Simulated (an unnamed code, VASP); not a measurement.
## Two plane-wave programs on Ti

```xyz
1
Lattice="-1.5234 1.5234 1.5234 1.5234 -1.5234 1.5234 1.5234 1.5234 -1.5234" Properties=species:S:1:pos:R:3 pbc="T T T"
Ti    0.0000    0.0000    0.0000
```

Change from the starting cell: volume scaled by 0.8.

Alike in both runs: task relaxation of cell and atoms; functional PBEsol-based global hybrid; k mesh 6 × 6 × 6; occupations methfessel-paxton of order 1, width 0.2 eV; no spin polarisation.

```csv
,VASP,unnamed code
version,VASP 6.6.1,unnamed code
potentials or method,"VASP PAW PBE potentials, release 64 (Ti_sv)",unnamed-code PAW
plane-wave cutoff (eV),600,420
valence electrons in the cell,12,12
```

|  | VASP | unnamed code | unnamed code less VASP |
| --- | --- | --- | --- |
| gap on the k mesh at the Fermi level, each at its own relaxed structure (eV) | none | none | - |
| relaxed volume (Å³/atom) | 16.82 | 16.88 | +0.060 |
| relaxed cell length with the largest relative difference (Å) | 2.795 | 2.799 | +0.0033 |

VASP's potentials were made for PBE, not for PBEsol-based global hybrid. A gap of «none» marks a metal or a gap that the smearing closes.

The k mesh is coarse, so the values compare programs but aren't converged. Noted on VASP's run: the volume moved by over 15 %. Noted on the unnamed code's run: the volume moved by over 15 %; the plane-wave basis is chosen anew once the cell has moved, so the energies of steps on either side of that aren't comparable.

Wall times: unnamed code, 2.1 min on 2 threads of AMD EPYC (Zen 3). Each time covers all that its run computed. The hosts were shared with other jobs. The unnamed code was a development build.
